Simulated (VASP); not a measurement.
# KBr (P6_3/mmc) in VASP: further runs, part 2 of 2

VASP 6.6.1. Earlier steps stand in the parts before.

## (3) Single point, PBEsol

This run uses another cell than the first one, of 35.29 Å³/atom.

The input, INCAR:

```
SYSTEM = KBr
ALGO = Normal
EDIFF = 1E-6
ENCUT = 520
GGA = PS
ISIF = 2
ISMEAR = 0
LASPH = .TRUE.
LCHARG = .FALSE.
LREAL = .FALSE.
LWAVE = .FALSE.
NBANDS = 24
NELM = 60
PREC = Accurate
SIGMA = 0.02
```

The input, KPOINTS:

```
k-points
0
G
  6 6 3
  0 0 0
```

The input, POSCAR:

```
KBr
1.0
    4.5032901933      0.0000000000      0.0000000000
   -2.2516450966      3.8999637080      0.0000000000
    0.0000000000      0.0000000000      8.0377445972
K Br
2 2
Direct
    0.0000000000      0.0000000000      0.0000000000
    0.3333333333      0.6666666667      0.5000000000
    0.6666666667      0.3333333333      0.2500000000
    0.6666666667      0.3333333333      0.7500000000
```

Potentials or basis: VASP PAW PBE potentials, release 64 (K_sv, Br).

On the command line:

```sh
$ cat potpaw_PBE.64/K_sv/POTCAR potpaw_PBE.64/Br/POTCAR > POTCAR
$ mpirun -np 1 vasp_std > vasp.out
```

OUTCAR:

```text
SYSTEM = KBr
   EDIFF = 1E-6
   ENCUT = 520
   GGA = PS
   ISIF = 2
   ISMEAR = 0
   LASPH = .TRUE.
   LREAL = .FALSE.
   NELM = 60
   PREC = Accurate

 ion  position               nearest neighbor table
   1  0.000  0.000  0.000-   3 3.29   4 3.29   3 3.29   4 3.29   3 3.29   4 3.29
   2  0.333  0.667  0.500-   3 3.29   4 3.29   3 3.29   4 3.29   3 3.29   4 3.29
   3  0.667  0.333  0.250-   1 3.29   2 3.29   2 3.29   1 3.29   1 3.29   2 3.29
   4  0.667  0.333  0.750-   1 3.29   2 3.29   2 3.29   1 3.29   1 3.29   2 3.29

  LATTYP: Found a hexagonal cell.
 ALAT       =     4.5032901933
 C/A-ratio  =     1.7848604581

  Lattice vectors:

 A1 = (   4.5032901933,   0.0000000000,   0.0000000000)
 A2 = (  -2.2516450966,   3.8999637080,   0.0000000000)
 A3 = (   0.0000000000,   0.0000000000,   8.0377445972)

Analysis of symmetry for initial positions (statically):
=====================================================================
 Subroutine PRICEL returns:
 Original cell was already a primitive cell.

 Routine SETGRP: Setting up the symmetry group for a
 hexagonal supercell.

 Subroutine GETGRP returns: Found 24 space group operations
 (whereof 12 operations were pure point group operations)
 out of a pool of 24 trial point group operations.

The static configuration has the point symmetry D_3h.
 The point group associated with its full space group is D_6h.

Analysis of symmetry for dynamics (positions and initial velocities):
=====================================================================
 Subroutine PRICEL returns:
 Original cell was already a primitive cell.

 Routine SETGRP: Setting up the symmetry group for a
 hexagonal supercell.

 Subroutine GETGRP returns: Found 24 space group operations
 (whereof 12 operations were pure point group operations)
 out of a pool of 24 trial point group operations.

[... 110 lines left out ...]
   EFERMI_NEDOS =   21; number of points for ismear=-14 and -15
   IALGO  =     38    algorithm
   IMIX   =      4    mixing-type and parameters
     AMIX     =   0.40;   BMIX     =  1.00
     AMIX_MAG =   1.60;   BMIX_MAG =  1.00
  volume/ion in A,a.u.               =      35.29       238.16
  Fermi-wavevector in a.u.,A,eV,Ry     =   0.998198  1.886320 13.556828  0.996399
  Thomas-Fermi vector in A             =   2.130405
   LORBIT       =      0    0 simple, 1 ext, 2 COOP (PROOUT), +10 PAW based schemes
   GGA     = PS    functional components
   LHFCALC =     F    Hartree Fock is set to
   AEXX    =    0.0000 exact exchange contribution
   IVDW    =     0    specifies the selected vdW correction
   LEPSILON=     F    determine dielectric tensor
   LRPA    =     F    only Hartree local field effects (RPA)
 non-spin polarized calculation
 Gauss-broadening in eV      SIGMA  =   0.02
  energy-cutoff  :      520.00
  volume of cell :      141.16
 maximum number of plane-waves:      3828
 NGX is ok and might be reduce to    36

 number of electron      32.0000002 magnetization

 Free energy of the ion-electron system (eV)
  ---------------------------------------------------
  ext. energy  EPLUGINS =         0.00000000
  ---------------------------------------------------
  free energy    TOTEN  =       -12.80539995 eV

  energy without entropy =      -12.80539995  energy(sigma->0) =      -12.80539995

 E-fermi :  -1.3351     XC(G=0):  -7.5875

 val. band max:       -1.4469990008   @ k =   0.0000   0.0000   0.0000
 cond. band min:       2.5531121601   @ k =   0.0000   0.0000   0.0000
 fundamental gap:      4.0001111608
 Fermi energy:        -1.3350851661

 k-point     1 :       0.0000    0.0000    0.0000
  band No.  band energies     occupation
      1     -29.3543      2.00000
      2     -29.3497      2.00000
      3     -14.1879      2.00000
      4     -14.0254      2.00000
      5     -12.9026      2.00000
      6     -12.9026      2.00000
[... 367 lines left out ...]
     23       6.9170      0.00000
     24       7.3780      0.00000

------------------------ aborting loop because EDIFF is reached ----------------------------------------

  FORCE on cell =-STRESS in cart. coord.  units (eV):
  Direction    XX          YY          ZZ          XY          YZ          ZX
  --------------------------------------------------------------------------------------
  -------------------------------------------------------------------------------------
  Total        0.0362188      0.0362188      0.0510473      0.0000000      0.0000000      0.0000000
  in kB        0.4110735      0.4110735      0.5793733      0.0000000      0.0000000      0.0000000
  external PRESSURE =       0.4671734 kB  Pullay stress =       0.0000000 kB

 VOLUME and BASIS-vectors are now :
 -----------------------------------------------------------------------------
  energy-cutoff  :      520.00
  volume of cell :      141.16
      direct lattice vectors                 reciprocal lattice vectors
     4.503290193  0.000000000  0.000000000     0.222059862  0.128206321  0.000000000
    -2.251645097  3.899963708  0.000000000     0.000000000  0.256412642  0.000000000
     0.000000000  0.000000000  8.037744597     0.000000000  0.000000000  0.124413010

 POSITION                                       TOTAL-FORCE (eV/Angst)
 -----------------------------------------------------------------------------------
      0.00000      0.00000      0.00000         0.000000     -0.000000      0.000000
     -0.00000      2.59998      4.01887        -0.000000      0.000000      0.000000
      2.25165      1.29999      2.00944        -0.000000      0.000000     -0.000000
      2.25165      1.29999      6.02831        -0.000000      0.000000     -0.000000
 -----------------------------------------------------------------------------------
    total drift:                               -0.000000      0.000000     -0.000000

  FREE ENERGIE OF THE ION-ELECTRON SYSTEM (eV)
  ---------------------------------------------------
  free  energy   TOTEN  =       -12.8053999514 eV

  energy  without entropy=      -12.8053999514  energy(sigma->0) =      -12.80539995
```

stdout:

```text
POSCAR found type information on POSCAR K Br
 POSCAR found :  2 types and       4 ions
 scaLAPACK will be used
 -----------------------------------------------------------------------------
|                                                                             |
|                                                                             |
|     You enforced a specific xc type in the INCAR file but a different       |
|     I HOPE YOU KNOW WHAT YOU ARE DOING!                                     |
|                                                                             |
 -----------------------------------------------------------------------------

 LDA part: xc-table for (Slater+PW92), standard interpolation
 POSCAR, INCAR and KPOINTS ok, starting setup
 FFT: planning ... GRIDC
 FFT: planning ... GRID_SOFT
 FFT: planning ... GRID
 WAVECAR not read
 entering main loop
```

It took 39 s on 1 thread of AMD EPYC 9R45 (Zen 5), shared host; peak memory 0.22 GiB.

Results:

```yaml
Free_energy: -12.8054 eV
Pressure: 0.0 GPa
Band_gap_on_the_k_mesh: 4.00 eV
```

Caveat: the PAW data sets were made with another functional, which shifts forces and pressure a little.

## (4) Relaxation of cell and atoms, PBEsol

The input, INCAR:

```
SYSTEM = KBr
PREC     = Accurate       ! precision mode
ENCUT    = 600            ! plane-wave cutoff, eV
EDIFF    = 1E-6           ! SCF threshold, eV
ISMEAR   = 0              ! smearing method
SIGMA    = 0.02           ! smearing width, eV
LREAL    = .False.        ! projectors in reciprocal space
LASPH    = .True.         ! aspherical terms in the spheres
NELM     = 80             ! most SCF steps
ALGO     = Normal         ! electronic algorithm
ISIF     = 3              ! what is computed and relaxed
LWAVE    = .False.        ! write WAVECAR
LCHARG   = .False.        ! write CHGCAR
GGA      = PS             ! functional
IBRION   = 2              ! ionic algorithm
NSW      = 65             ! ionic steps
EDIFFG   = -0.01          ! ionic threshold
```

The input, KPOINTS:

```
regular mesh
0
Gamma
  6 6 3
  0 0 0
```

The input, POSCAR:

```
KBr
1.0
    4.6310012817      0.0000000000      0.0000000000
   -2.3155006408      4.0105647549      0.0000000000
    0.0000000000      0.0000000000      7.5623572180
K Br
2 2
Direct
    0.0000000000      0.0000000000      0.0000000000
    0.0000000000      0.0000000000      0.5000000000
    0.3333333333      0.6666666667      0.2500000000
    0.6666666667      0.3333333333      0.7500000000
```

On the command line:

```sh
$ cat potpaw_PBE.64/K_sv/POTCAR potpaw_PBE.64/Br/POTCAR > POTCAR
$ mpirun -np 1 vasp_std > vasp.out
```

Run time: 2.4 min. Hardware: 1 thread of AMD EPYC 9R45 (Zen 5), shared host; peak memory 0.3 GiB.

The run converged. Its results:

```yaml
Free_energy: -12.8219 eV
Relaxed_volume: 35.32 Å³/atom
Relaxed_cell: a = 4.523 Å, b = 4.523 Å, c = 7.973 Å, α = 90.00°, β = 90.00°, γ = 120.00°
Space_group_after_relaxing_to_0.1_Å: P6_3/mmc (No. 194)
Energy_gained_by_relaxing: 7.6 meV/atom
Ionic_steps: 6
Pressure_after_relaxing: 0.0 GPa
Band_gap_on_the_k_mesh: 4.25 eV
```

The path:
| step | energy change (eV) | largest force (eV/Å) | pressure (GPa) | volume (Å³) |
| --- | --- | --- | --- | --- |
| 1 | 0.0000 | 0.0000 | 0.17 | 140.46 |
| 2 | -0.0106 | 0.0000 | 0.07 | 141.21 |
| 3 | -0.0275 | 0.0000 | -0.17 | 143.36 |
| 4 | -0.0282 | 0.0000 | -0.26 | 143.89 |
| 5 | -0.0303 | 0.0000 | -0.07 | 142.03 |
| 6 | -0.0305 | 0.0000 | 0.01 | 141.26 |

Final structure:
```xyz
4
Lattice="4.5232 0.0000 0.0000 -2.2616 3.9172 0.0000 0.0000 0.0000 7.9728" Properties=species:S:1:pos:R:3 pbc="T T T"
K     0.0000    0.0000    0.0000
K     0.0000    0.0000    3.9864
Br    0.0000    2.6115    1.9932
Br    2.2616    1.3057    5.9796
```

Levels at points of the mesh, in eV from the valence-band top:
| k point | band 14 | band 15 | band 16 | band 17 | band 18 | band 19 |
| --- | --- | --- | --- | --- | --- | --- |
| (0.00, 0.00, 0.00) | -0.19 | 0.00 | 0.00 | 4.25 | 6.46 | 6.53 |
| (0.50, 0.00, 0.00) | -0.57 | -0.38 | -0.28 | 5.94 | 6.76 | 6.87 |

Caveat: the PAW data sets were made with another functional, which shifts forces and pressure a little.

## (5) Summary

| task | cell | cutoff (eV) | gap on the mesh (eV) | pressure (GPa) |
| --- | --- | --- | --- | --- |
| single point | a = 4.517, b = 4.517, c = 7.953 Å, angles 90.0, 90.0, 120.0°, 4 atoms, atomic positions A | 520 | 4.27 | 0.1 |
| single point | a = 4.503, b = 4.503, c = 8.038 Å, angles 90.0, 90.0, 120.0°, 4 atoms, atomic positions B | 520 | 4.00 | 0.0 |
| relaxation of cell and atoms | relaxed from a = 4.631, b = 4.631, c = 7.562 Å, angles 90.0, 90.0, 120.0°, 4 atoms, atomic positions A | 600 | 4.25 | 0.0 |

Alike in all rows: level PBEsol; potentials or basis VASP PAW PBE potentials, release 64 (K_sv, Br); no spin polarisation; k mesh 6 × 6 × 3; smearing gaussian 0.02 eV.

Caveats: the PAW data sets were made with another functional, which shifts forces and pressure a little.

Total energies depend on the potentials used, so only differences within one code and one set of settings carry meaning.
